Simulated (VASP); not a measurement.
# BeB2N (C2/m) in VASP: a series of runs

The runs below take BeB2N through single point, relaxation of cell and atoms, with PBE.

Everything below comes from runs of VASP 6.6.1. Logs are shortened: lines on timing, memory, paths and dates and some standing lists are left out, and cuts for length are marked.

### 1 The cell of the first run

It takes space group C2/m (No. 12, monoclinic). Conventional cell: a = 7.152 Å, b = 3.102 Å, c = 2.699 Å, α = 90.00°, β = 93.25°, γ = 90.00°. Be (site symmetry 2/m) has 4 N at 2.06 Å and 8 B at 2.31 to 2.43 Å and 2 Be at 2.70 Å within 2.7 Å. B (site symmetry -1) has 2 B at 1.55 Å and 2 N at 1.95 Å within 2.1 Å. Within 2.6 Å of N (site symmetry 2/m) lie 4 B at 1.95 Å and 4 Be at 2.06 Å.

### 2 Single point, PBE

Input file INCAR:

```
ALGO = Normal ; EDIFF = 1E-6
ENCUT = 520 ; GGA = PE
ISIF = 2 ; ISMEAR = 0
LASPH = True ; LCHARG = False
LREAL = False ; LWAVE = False
NBANDS = 14 ; NELM = 100
PREC = Accurate ; SIGMA = 0.1
```

Input file KPOINTS:

```
k-points
0
Gamma
  8 8 4
```

Input file POSCAR:

```
BeB2N
1.0
    3.5340996034     -1.5512126663      0.5447566080
    3.5340996034      1.5512126663      0.5447566080
   -0.5616074606      0.0000000000      2.6400341307
Be B N
1 2 1
Direct
    0.0000000000      0.0000000000      0.0000000000
    0.0000000000      0.5000000000      0.5000000000
    0.5000000000      0.0000000000      0.5000000000
    0.5000000000      0.5000000000      0.5000000000
```

Potentials or basis: VASP PAW PBE potentials, release 64 (Be, B, N).

On the command line:

```sh
> cat potpaw_PBE.64/Be/POTCAR potpaw_PBE.64/B/POTCAR potpaw_PBE.64/N/POTCAR > POTCAR
> mpirun -np 1 vasp_std > vasp.out
```

OUTCAR:

```text
EDIFF = 1E-6
   ENCUT = 520
   GGA = PE
   ISIF = 2
   ISMEAR = 0
   LASPH = True
   LREAL = False
   NELM = 100
   PREC = Accurate

 ion  position               nearest neighbor table
   1  0.000  0.000  0.000-   4 2.06   4 2.06   4 2.06   4 2.06
   2  0.000  0.500  0.500-   3 1.55   3 1.55   4 1.95   4 1.95
   3  0.500  0.000  0.500-   2 1.55   2 1.55   4 1.95   4 1.95
   4  0.500  0.500  0.500-   2 1.95   3 1.95   3 1.95   2 1.95   1 2.06   1 2.06   1 2.06   1 2.06

  LATTYP: Found a base centered monoclinic cell.
 ALAT       =     7.1516766618
 B/A-ratio  =     0.4338039147
 C/A-ratio  =     0.3774090988
 COS(beta)  =    -0.0566333228

  Lattice vectors:

 A1 = (   3.5340996034,  -1.5512126663,   0.5447566080)
 A2 = (   3.5340996034,   1.5512126663,   0.5447566080)
 A3 = (  -0.5616074606,   0.0000000000,   2.6400341307)

Analysis of symmetry for initial positions (statically):
=====================================================================
 Subroutine PRICEL returns:
 Original cell was already a primitive cell.

 Routine SETGRP: Setting up the symmetry group for a
 base centered monoclinic supercell.

 Subroutine GETGRP returns: Found  4 space group operations
 (whereof  4 operations were pure point group operations)
 out of a pool of  4 trial point group operations.

The static configuration has the point symmetry C_2h.

Analysis of symmetry for dynamics (positions and initial velocities):
=====================================================================
 Subroutine PRICEL returns:
 Original cell was already a primitive cell.

 Routine SETGRP: Setting up the symmetry group for a
 base centered monoclinic supercell.

 Subroutine GETGRP returns: Found  4 space group operations
 (whereof  4 operations were pure point group operations)
 out of a pool of  4 trial point group operations.

The dynamic configuration has the point symmetry C_2h.

 Subroutine INISYM returns: Found  4 space group operations
 (whereof  4 operations are pure point group operations),
 and found     1 'primitive' translations

----------------------------------------------------------------------------------------

                                     Primitive cell

  volume of cell :      29.8952

  direct lattice vectors                    reciprocal lattice vectors
     3.534099603 -1.551212666  0.544756608     0.136986893 -0.322328467  0.029140859
     3.534099603  1.551212666  0.544756608     0.136986893  0.322328467  0.029140859
    -0.561607461  0.000000000  2.640034131    -0.056532993  0.000000000  0.366756868

  length of vectors
     3.897804575  3.897804575  2.699107844     0.351440235  0.351440235  0.371088372

  position of ions in fractional coordinates (direct lattice)
     0.000000000  0.000000000  0.000000000
     1.000000000  0.500000000  0.500000000
     0.500000000  1.000000000  0.500000000
     0.500000000  0.500000000  0.500000000

  ion indices of the primitive-cell ions
   primitive index   ion index
                 1           1
                 2           2
                 3           3
                 4           4

----------------------------------------------------------------------------------------

 KPOINTS: k-points

Automatic generation of k-mesh.
 Grid dimensions read from file:
 generate k-points for:    8    8    4

 Generating k-lattice:

  Cartesian coordinates                     Fractional coordinates (reciprocal lattice)
     0.017123362 -0.040291058  0.003642607     0.125000000 -0.000000000  0.000000000
     0.017123362  0.040291058  0.003642607    -0.000000000  0.125000000  0.000000000
    -0.014133248  0.000000000  0.091689217     0.000000000  0.000000000  0.250000000

  Length of vectors
     0.043930029  0.043930029  0.092772093

  Shift w.r.t. Gamma in fractional coordinates (k-lattice)
     0.000000000  0.000000000  0.000000000

 Subroutine IBZKPT returns following result:
 ===========================================

 Found     78 irreducible k-points:

 Following reciprocal coordinates:
            Coordinates               Weight
  0.000000  0.000000  0.000000      1.000000
  0.125000  0.000000  0.000000      4.000000
  0.250000  0.000000  0.000000      4.000000
  0.375000  0.000000 -0.000000      4.000000
  0.500000  0.000000  0.000000      2.000000
  0.125000  0.125000  0.000000      2.000000
[... 16 lines left out ...]
  0.125000 -0.000000  0.250000      4.000000
  0.250000 -0.000000  0.250000      4.000000
 [... further k-points ...]
   k-points           NKPTS =     78   k-points in BZ     NKDIM =     78   number of bands    NBANDS=     14
   number of dos      NEDOS =    301   number of ions     NIONS =      4
   total plane-waves  NPLWV =  18000
   dimension x,y,z NGX =    30 NGY =   30 NGZ =   20
   dimension x,y,z NGXF=    60 NGYF=   60 NGZF=   40
   ions per type =               1   2   1
   NGX,Y,Z   is equivalent  to a cutoff of  12.80, 12.80, 12.32 a.u.
   NGXF,Y,Z  is equivalent  to a cutoff of  25.59, 25.59, 24.64 a.u.
 SYSTEM =  unknown system
   PREC   = accura    normal or accurate (medium, high low for compatibility)
   ISTART =      0    job   : 0-new  1-cont  2-samecut
   ICHARG =      2    charge: 1-file 2-atom 10-const
   ISPIN  =      1    spin polarized calculation?
   LNONCOLLINEAR =      F non collinear calculations
   LSORBIT =      F    spin-orbit coupling
   LASPH  =      T    aspherical Exc in radial PAW
   ENCUT  =  520.0 eV  38.22 Ry    6.18 a.u.   7.25  7.25  5.02*2*pi/ulx,y,z
   NELM   =    100;   NELMIN=  2; NELMDL= -5     # of ELM steps
   EDIFF  = 0.1E-05   stopping-criterion for ELM
   LREAL  =      F    real-space projection
   EDIFFG = 0.1E-04   stopping-criterion for IOM
   NSW    =      0    number of steps for IOM
   IBRION =     -1    ionic relax: 0-MD 1-quasi-New 2-CG
   NFREE  =      0    steps in history (QN), initial steepest desc. (CG)
   ISIF   =      2    stress and relaxation
   ISYM   =      2    0-nonsym 1-usesym 2-fastsym
   POTIM  = 0.5000    time-step for ionic-motion
   TEBEG  =    0.0;   TEEND  =   0.0 temperature during run
   PSTRESS=    0.0 pullay stress
   NELECT =      13.0000    total number of electrons
   NUPDOWN=      -1.0000    fix difference up-down
   EMIN   =  10.00;   EMAX   =-10.00  energy-range for DOS
   EFERMI =   0.00;   METHOD = LEGACY
   ISMEAR =     0;   SIGMA  =   0.10  broadening in eV -4-tet -1-fermi 0-gaus
   EFERMI_NEDOS =   21; number of points for ismear=-14 and -15
   IALGO  =     38    algorithm
   IMIX   =      4    mixing-type and parameters
     AMIX     =   0.40;   BMIX     =  1.00
     AMIX_MAG =   1.60;   BMIX_MAG =  1.00
  volume/ion in A,a.u.               =       7.47        50.44
  Fermi-wavevector in a.u.,A,eV,Ry     =   1.240286  2.343802 20.929984  1.538310
  Thomas-Fermi vector in A             =   2.374734
   LORBIT       =      0    0 simple, 1 ext, 2 COOP (PROOUT), +10 PAW based schemes
   GGA     = PE    functional components
   LHFCALC =     F    Hartree Fock is set to
   AEXX    =    0.0000 exact exchange contribution
   IVDW    =     0    specifies the selected vdW correction
   LEPSILON=     F    determine dielectric tensor
   LRPA    =     F    only Hartree local field effects (RPA)
 non-spin polarized calculation
 Gauss-broadening in eV      SIGMA  =   0.10
  energy-cutoff  :      520.00
  volume of cell :       29.90
 maximum number of plane-waves:       814
 NGX is ok and might be reduce to    30
   NGX = 15   NGY = 15   NGZ = 11

 number of electron      13.0000000 magnetization

 Free energy of the ion-electron system (eV)
  ---------------------------------------------------
  ext. energy  EPLUGINS =         0.00000000
  ---------------------------------------------------
  free energy    TOTEN  =       -22.44345988 eV

  energy without entropy =      -22.43854145  energy(sigma->0) =      -22.44100067

 E-fermi :   6.7900     XC(G=0): -11.5460

 val. band max:        6.7810829068   @ k =  -0.3750   0.3750   0.5000
 cond. band min:       6.8219670789   @ k =   0.2500   0.1250   0.2500
 fundamental gap:      0.0408841721
 Fermi energy:         6.7899979949

 k-point     1 :       0.0000    0.0000    0.0000
  band No.  band energies     occupation
      1     -10.8322      2.00000
      2      -1.6145      2.00000
      3      -1.2433      2.00000
      4       1.4043      2.00000
      5       2.3949      2.00000
      6       4.3513      2.00000
      7       9.8362      0.00000
      8      10.2134      0.00000
      9      10.9633      0.00000
     10      13.4813      0.00000
     11      15.0656      0.00000
     12      17.4844      0.00000
     13      18.2740      0.00000
     14      18.6776      0.00000

 k-point     2 :       0.1250    0.0000    0.0000
  band No.  band energies     occupation
      1     -10.6730      2.00000
      2      -2.3806      2.00000
      3      -0.5723      2.00000
      4       0.8601      2.00000
      5       2.2974      2.00000
      6       4.5328      2.00000
      7       9.8841      0.00000
      8      10.7471      0.00000
      9      11.6358      0.00000
     10      13.4476      0.00000
     11      15.2640      0.00000
     12      17.0909      0.00000
     13      17.8055      0.00000
     14      18.0967      0.00000

 k-point     3 :       0.2500    0.0000    0.0000
  band No.  band energies     occupation
      1     -10.2334      2.00000
      2      -3.2605      2.00000
      3      -0.4286      2.00000
      4      -0.3774      2.00000
      5       3.0841      2.00000
      6       5.0267      2.00000
      7      10.0380      0.00000
      8      11.1346      0.00000
      9      12.5046      0.00000
     10      14.0655      0.00000
     11      14.8466      0.00000
     12      15.6037      0.00000
     13      17.3313      0.00000
     14      18.1505      0.00000
[... 324 lines left out ...]
 k-point    23 :       0.1250   -0.0000    0.2500
  band No.  band energies     occupation
      1      -9.9882      2.00000
      2      -1.9210      2.00000
      3      -0.1758      2.00000
      4       1.3702      2.00000
      5       1.5212      2.00000
      6       3.1111      2.00000
      7       7.4434      0.00000
      8      11.1707      0.00000
      9      11.7039      0.00000
     10      12.5793      0.00000
     11      14.9170      0.00000
     12      15.1353      0.00000
     13      16.4219      0.00000
     14      17.6267      0.00000

 k-point    24 :       0.2500   -0.0000    0.2500
  band No.  band energies     occupation
      1      -9.5485      2.00000
      2      -2.6805      2.00000
      3       0.1549      2.00000
      4       0.2329      2.00000
      5       1.4939      2.00000
      6       4.0015      2.00000
      7       7.2585      0.00000
      8      10.1838      0.00000
      9      12.3925      0.00000
     10      13.2583      0.00000
     11      14.0743      0.00000
     12      15.1253      0.00000
     13      16.9433      0.00000
     14      17.2269      0.00000

 [... further k-points ...]
[... 5 lines left out ...]
  --------------------------------------------------------------------------------------
  -------------------------------------------------------------------------------------
  Total        0.0346387     -0.0121119      0.0016644      0.0000000      0.0000000      0.0417190
  in kB        1.8563964     -0.6491137      0.0892030      0.0000000      0.0000000      2.2358481
  external PRESSURE =       0.4321619 kB  Pullay stress =       0.0000000 kB

 VOLUME and BASIS-vectors are now :
 -----------------------------------------------------------------------------
  energy-cutoff  :      520.00
  volume of cell :       29.90
      direct lattice vectors                 reciprocal lattice vectors
     3.534099603 -1.551212666  0.544756608     0.136986893 -0.322328467  0.029140859
     3.534099603  1.551212666  0.544756608     0.136986893  0.322328467  0.029140859
    -0.561607461  0.000000000  2.640034131    -0.056532993  0.000000000  0.366756868

 POSITION                                       TOTAL-FORCE (eV/Angst)
 -----------------------------------------------------------------------------------
      0.00000      0.00000      0.00000        -0.000000      0.000000     -0.000000
      1.48625      0.77561      1.59240        -0.000000      0.000000     -0.000000
      1.48625     -0.77561      1.59240        -0.000000      0.000000     -0.000000
      3.25330      0.00000      1.86477         0.000000     -0.000000      0.000000
 -----------------------------------------------------------------------------------
    total drift:                                0.000000      0.000000      0.000000

  FREE ENERGIE OF THE ION-ELECTRON SYSTEM (eV)
  ---------------------------------------------------
  free  energy   TOTEN  =       -22.4434598833 eV

  energy  without entropy=      -22.4385414490  energy(sigma->0) =      -22.44100067
```

Wall time 56 s (1 thread of AMD EPYC 7R13, shared host); peak memory 0.13 GiB.

What came out:

```
Free energy : -22.4435 eV
Pressure    : 0.0 GPa
```

Stress tensor (GPa, compression positive):
```
 0.19  0.00  0.22
 0.00 -0.06  0.00
 0.22  0.00  0.01
```

Caveat: the k points lie up to 0.58 Å⁻¹ apart.

[end of part 1 of 3]
